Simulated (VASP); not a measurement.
# Co (P6_3/mmc) in VASP: further runs

Runs on Co. Level: PBEsol. Tasks: single point.

Everything below comes from runs of VASP 6.6.1. Logs are shortened: lines on timing, memory, paths and dates and some standing lists are left out, and cuts for length are marked.

## 1. The cell of the first run

The structure is hexagonal, space group P6_3/mmc (No. 194). Conventional cell: a = 2.456 Å, b = 2.456 Å, c = 3.972 Å, α = 90.00°, β = 90.00°, γ = 120.00°. Within 3.2 Å of Co (site symmetry -6m2) lie 12 Co at 2.44 to 2.46 Å.

## 2. Single point, PBEsol, collinear spin, ferromagnetic start

File INCAR:

```
SYSTEM = Co
PREC = Accurate ; ENCUT = 600
EDIFF = 1E-6 ; ISMEAR = -1
SIGMA = 0.08 ; LREAL = .False.
LASPH = .True. ; NELM = 200
ALGO = Normal ; ISIF = 2
LWAVE = .False. ; LCHARG = .False.
ISPIN = 2 ; MAGMOM = 2 2
LORBIT = 11 ; LMAXMIX = 4
GGA = PS ; NBANDS = 20
GGA_COMPAT = .False.
```

File KPOINTS:

```
regular mesh
0
Gamma
  18 18 10
  0 0 0
```

File POSCAR:

```
Co
1.0
    2.4561428268      0.0000000000      0.0000000000
   -1.2280714134      2.1270820833      0.0000000000
    0.0000000000      0.0000000000      3.9715326515
Co
2
Direct
    0.3333333333      0.6666666667      0.2500000000
    0.6666666667      0.3333333333      0.7500000000
```

Potentials or basis: VASP PAW PBE potentials, release 64 (Co).

Launch:

```sh
$ cat potpaw_PBE.64/Co/POTCAR > POTCAR
$ mpirun -np 1 vasp_std > vasp.out
```

OUTCAR:

```text
SYSTEM = Co
   PREC = Accurate
   ENCUT = 600
   EDIFF = 1E-6
   ISMEAR = -1
   LREAL = .False.
   LASPH = .True.
   NELM = 200
   ISIF = 2
   ISPIN = 2
   LORBIT = 11
   GGA = PS

 ion  position               nearest neighbor table
   1  0.333  0.667  0.250-   2 2.44   2 2.44   2 2.44   2 2.44   2 2.44   2 2.44
   2  0.667  0.333  0.750-   1 2.44   1 2.44   1 2.44   1 2.44   1 2.44   1 2.44

  LATTYP: Found a hexagonal cell.
 ALAT       =     2.4561428268
 C/A-ratio  =     1.6169795210

  Lattice vectors:

 A1 = (   2.4561428268,   0.0000000000,   0.0000000000)
 A2 = (  -1.2280714134,   2.1270820833,   0.0000000000)
 A3 = (   0.0000000000,   0.0000000000,   3.9715326515)

Analysis of symmetry for initial positions (statically):
=====================================================================
 Subroutine PRICEL returns:
 Original cell was already a primitive cell.

 Routine SETGRP: Setting up the symmetry group for a
 hexagonal supercell.

 Subroutine GETGRP returns: Found 24 space group operations
 (whereof 12 operations were pure point group operations)
 out of a pool of 24 trial point group operations.

The static configuration has the point symmetry D_3d.
 The point group associated with its full space group is D_6h.

Analysis of symmetry for dynamics (positions and initial velocities):
=====================================================================
 Subroutine PRICEL returns:
 Original cell was already a primitive cell.

 Routine SETGRP: Setting up the symmetry group for a
 hexagonal supercell.

 Subroutine GETGRP returns: Found 24 space group operations
 (whereof 12 operations were pure point group operations)
 out of a pool of 24 trial point group operations.

The dynamic configuration has the point symmetry D_3d.
 The point group associated with its full space group is D_6h.

Analysis of structural, dynamic, and magnetic symmetry:
=====================================================================
 Subroutine PRICEL returns:
 Original cell was already a primitive cell.

 Routine SETGRP: Setting up the symmetry group for a
 hexagonal supercell.

 Subroutine GETGRP returns: Found 24 space group operations
 (whereof 12 operations were pure point group operations)
 out of a pool of 24 trial point group operations.

The overall configuration has the point symmetry D_3d.
 The point group associated with its full space group is D_6h.

 Subroutine INISYM returns: Found 24 space group operations
 (whereof 12 operations are pure point group operations),
 and found     1 'primitive' translations

----------------------------------------------------------------------------------------

                                     Primitive cell

  volume of cell :      20.7489

  direct lattice vectors                    reciprocal lattice vectors
     2.456142827  0.000000000  0.000000000     0.407142447  0.235063801  0.000000000
    -1.228071413  2.127082083  0.000000000     0.000000000  0.470127602  0.000000000
     0.000000000  0.000000000  3.971532652     0.000000000  0.000000000  0.251791962

  length of vectors
     2.456142827  2.456142827  3.971532652     0.470127602  0.470127602  0.251791962

  position of ions in fractional coordinates (direct lattice)
     0.333333333  0.666666667  0.250000000
     0.666666667  0.333333333  0.750000000

  ion indices of the primitive-cell ions
   primitive index   ion index
                 1           1
                 2           2

----------------------------------------------------------------------------------------

 KPOINTS: regular mesh

Automatic generation of k-mesh.
 Grid dimensions read from file:
 generate k-points for:   18   18   10

 Generating k-lattice:

  Cartesian coordinates                     Fractional coordinates (reciprocal lattice)
     0.022619025  0.013059100  0.000000000     0.055555556 -0.000000000  0.000000000
     0.000000000  0.026118200  0.000000000     0.000000000  0.055555556  0.000000000
     0.000000000  0.000000000  0.025179196     0.000000000  0.000000000  0.100000000

  Length of vectors
     0.026118200  0.026118200  0.025179196

  Shift w.r.t. Gamma in fractional coordinates (k-lattice)
     0.000000000  0.000000000  0.000000000

 Subroutine IBZKPT returns following result:
 ===========================================

 Found    222 irreducible k-points:

 Following reciprocal coordinates:
            Coordinates               Weight
  0.000000  0.000000  0.000000      1.000000
  0.055556  0.000000  0.000000      6.000000
  0.111111  0.000000  0.000000      6.000000
  0.166667  0.000000  0.000000      6.000000
  0.222222  0.000000  0.000000      6.000000
  0.277778  0.000000  0.000000      6.000000
[... 16 lines left out ...]
  0.333333  0.111111  0.000000     12.000000
  0.388889  0.111111  0.000000     12.000000
 [... further k-points ...]
   k-points           NKPTS =    222   k-points in BZ     NKDIM =    222   number of bands    NBANDS=     20
   number of dos      NEDOS =    301   number of ions     NIONS =      2
   total plane-waves  NPLWV =  12800
   dimension x,y,z NGX =    20 NGY =   20 NGZ =   32
   dimension x,y,z NGXF=    40 NGYF=   40 NGZF=   64
   ions per type =               2
   NGX,Y,Z   is equivalent  to a cutoff of  13.54, 13.54, 13.40 a.u.
   NGXF,Y,Z  is equivalent  to a cutoff of  27.07, 27.07, 26.79 a.u.
 SYSTEM =  Co
   PREC   = accura    normal or accurate (medium, high low for compatibility)
   ISTART =      0    job   : 0-new  1-cont  2-samecut
   ICHARG =      2    charge: 1-file 2-atom 10-const
   ISPIN  =      2    spin polarized calculation?
   LNONCOLLINEAR =      F non collinear calculations
   LSORBIT =      F    spin-orbit coupling
   LASPH  =      T    aspherical Exc in radial PAW
   ENCUT  =  600.0 eV  44.10 Ry    6.64 a.u.   4.91  4.91  7.93*2*pi/ulx,y,z
   NELM   =    200;   NELMIN=  2; NELMDL= -5     # of ELM steps
   EDIFF  = 0.1E-05   stopping-criterion for ELM
   LREAL  =      F    real-space projection
   EDIFFG = 0.1E-04   stopping-criterion for IOM
   NSW    =      0    number of steps for IOM
   IBRION =     -1    ionic relax: 0-MD 1-quasi-New 2-CG
   NFREE  =      0    steps in history (QN), initial steepest desc. (CG)
   ISIF   =      2    stress and relaxation
   ISYM   =      2    0-nonsym 1-usesym 2-fastsym
   POTIM  = 0.5000    time-step for ionic-motion
   TEBEG  =    0.0;   TEEND  =   0.0 temperature during run
   PSTRESS=    0.0 pullay stress
   NELECT =      18.0000    total number of electrons
   NUPDOWN=      -1.0000    fix difference up-down
   EMIN   =  10.00;   EMAX   =-10.00  energy-range for DOS
   EFERMI =   0.00;   METHOD = LEGACY
   ISMEAR =    -1;   SIGMA  =   0.08  broadening in eV -4-tet -1-fermi 0-gaus
   EFERMI_NEDOS =   21; number of points for ismear=-14 and -15
   IALGO  =     38    algorithm
   IMIX   =      4    mixing-type and parameters
     AMIX     =   0.40;   BMIX     =  1.00
     AMIX_MAG =   1.60;   BMIX_MAG =  1.00
  volume/ion in A,a.u.               =      10.37        70.01
  Fermi-wavevector in a.u.,A,eV,Ry     =   1.561350  2.950524 33.168480  2.437815
  Thomas-Fermi vector in A             =   2.664428
   LORBIT       =     11    0 simple, 1 ext, 2 COOP (PROOUT), +10 PAW based schemes
   GGA     = PS    functional components
   LHFCALC =     F    Hartree Fock is set to
   AEXX    =    0.0000 exact exchange contribution
   IVDW    =     0    specifies the selected vdW correction
   LEPSILON=     F    determine dielectric tensor
   LRPA    =     F    only Hartree local field effects (RPA)
 spin polarized calculation
  energy-cutoff  :      600.00
  volume of cell :       20.75
 maximum number of plane-waves:       707
 NGX is ok and might be reduce to    20

 number of electron      18.0000000 magnetization       3.1305006

 Free energy of the ion-electron system (eV)
  ---------------------------------------------------
  ext. energy  EPLUGINS =         0.00000000
  ---------------------------------------------------
  free energy    TOTEN  =       -15.49137647 eV

  energy without entropy =      -15.45530577  energy(sigma->0) =      -15.47334112

 E-fermi :  10.7104     XC(G=0): -13.8457

 val. band max:       10.7099822697   @ k =   0.2222   0.2222   0.4000
 cond. band min:      10.7113130737   @ k =   0.1667   0.1667   0.5000
 fundamental gap:      0.0013308040
 Fermi energy:        10.7104242433

 spin component 1

 k-point     1 :       0.0000    0.0000    0.0000
  band No.  band energies     occupation
      1       1.4788      1.00000
      2       5.3613      1.00000
      3       8.0679      1.00000
      4       8.0913      1.00000
      5       8.0913      1.00000
      6       8.4305      1.00000
[... 12 lines left out ...]
     19      37.3354      0.00000
     20      37.3354      0.00000
[... 507 lines left out ...]
 k-point    24 :       0.3889    0.1111    0.0000
  band No.  band energies     occupation
      1       5.8568      1.00000
      2       6.0340      1.00000
      3       6.1569      1.00000
      4       7.6888      1.00000
      5       7.8549      1.00000
      6       8.1615      1.00000
[... 12 lines left out ...]
     19      33.9487      0.00000
     20      36.3733      0.00000

 [... further k-points ...]

 spin component 2

 k-point     1 :       0.0000    0.0000    0.0000
  band No.  band energies     occupation
      1       1.5447      1.00000
      2       6.2916      1.00000
      3       9.6398      1.00000
      4       9.6637      1.00000
      5       9.6637      1.00000
      6      10.0557      0.99972
[... 12 lines left out ...]
     19      37.6816      0.00000
     20      37.6816      0.00000
[... 507 lines left out ...]
 k-point    24 :       0.3889    0.1111    0.0000
  band No.  band energies     occupation
      1       6.6322      1.00000
      2       7.2016      1.00000
      3       7.3455      1.00000
      4       8.5040      1.00000
      5       9.3884      1.00000
      6       9.6159      1.00000
[... 12 lines left out ...]
     19      34.2959      0.00000
     20      36.7830      0.00000

 [... further k-points ...]
[... 5 lines left out ...]
  --------------------------------------------------------------------------------------
  -------------------------------------------------------------------------------------
  Total       -0.1271851     -0.1271851     -0.1435263     -0.0000000      0.0000000      0.0000000
  in kB       -9.8208863     -9.8208863    -11.0827157     -0.0000000      0.0000000      0.0000000
  external PRESSURE =     -10.2414961 kB  Pullay stress =       0.0000000 kB

 VOLUME and BASIS-vectors are now :
 -----------------------------------------------------------------------------
  energy-cutoff  :      600.00
  volume of cell :       20.75
      direct lattice vectors                 reciprocal lattice vectors
     2.456142827  0.000000000  0.000000000     0.407142447  0.235063801  0.000000000
    -1.228071413  2.127082083  0.000000000     0.000000000  0.470127602  0.000000000
     0.000000000  0.000000000  3.971532652     0.000000000  0.000000000  0.251791962

 POSITION                                       TOTAL-FORCE (eV/Angst)
 -----------------------------------------------------------------------------------
     -0.00000      1.41805      0.99288         0.000000     -0.000000      0.000000
      1.22807      0.70903      2.97865        -0.000000      0.000000      0.000000
 -----------------------------------------------------------------------------------
    total drift:                               -0.000000     -0.000000     -0.000000

  FREE ENERGIE OF THE ION-ELECTRON SYSTEM (eV)
  ---------------------------------------------------
  free  energy   TOTEN  =       -15.4913764728 eV

  energy  without entropy=      -15.4553057707  energy(sigma->0) =      -15.47334112

 total charge

# of ion       s       p       d       tot
------------------------------------------
    1        0.508   0.564   7.290   8.363
    2        0.508   0.564   7.290   8.363
--------------------------------------------------
tot          1.016   1.129  14.580  16.725

 magnetization (x)

# of ion       s       p       d       tot
------------------------------------------
    1       -0.015  -0.052   1.640   1.573
    2       -0.015  -0.052   1.640   1.573
--------------------------------------------------
tot         -0.030  -0.104   3.279   3.145
```

Run time: 3 min. Hardware: 1 thread of Oxide Virtual Turin-like, shared host; peak memory 0.23 GiB.

What came out:

```yaml
Free_energy: -15.4914 eV
Pressure: -1.0 GPa
Net_moment: 3.13 μB per cell
Site_moments: Co +1.57 μB
Valence_electrons_inside_the_program's_atomic_spheres: Co 8.36
```

Levels at points of the mesh, in eV from the Fermi level:
Spin up:
```csv
k point,band 7,band 8,band 9,band 10,band 11,band 12,band 13,band 14
"(0.00, 0.00, 0.00)",-2.28,-1.90,-1.90,-0.72,-0.72,-0.15,6.76,22.30
"(0.50, 0.00, 0.00)",-2.19,-0.58,-0.47,-0.41,1.44,3.54,10.01,10.71
"(0.00, 0.00, 0.50)",-2.69,-2.69,-1.05,-1.05,-1.05,-1.05,15.51,15.51
"(0.50, 0.00, 0.50)",-1.00,-1.00,-0.48,-0.48,1.64,1.64,7.66,7.66
```
Spin down:
```
           k point  band 3  band 4  band 5  band 6  band 7  band 8  band 9  band 10  band 11  band 12
(0.00, 0.00, 0.00)   -1.07   -1.05   -1.05   -0.65   -0.65   -0.21   -0.21    -0.13     1.10     1.10
(0.50, 0.00, 0.00)   -3.47   -1.93   -1.21   -1.11   -0.67    1.24    1.38     1.41     2.68     4.52
(0.00, 0.00, 0.50)   -1.65   -1.65   -1.12   -1.12   -1.12   -1.12    0.74     0.74     0.74     0.74
(0.50, 0.00, 0.50)   -2.54   -2.54   -0.09   -0.09    0.26    0.26    1.34     1.34     2.32     2.32
```

Caveat: the PAW data sets were made with another functional, which shifts forces and pressure a little.

(Continued in part 2 of 2.)
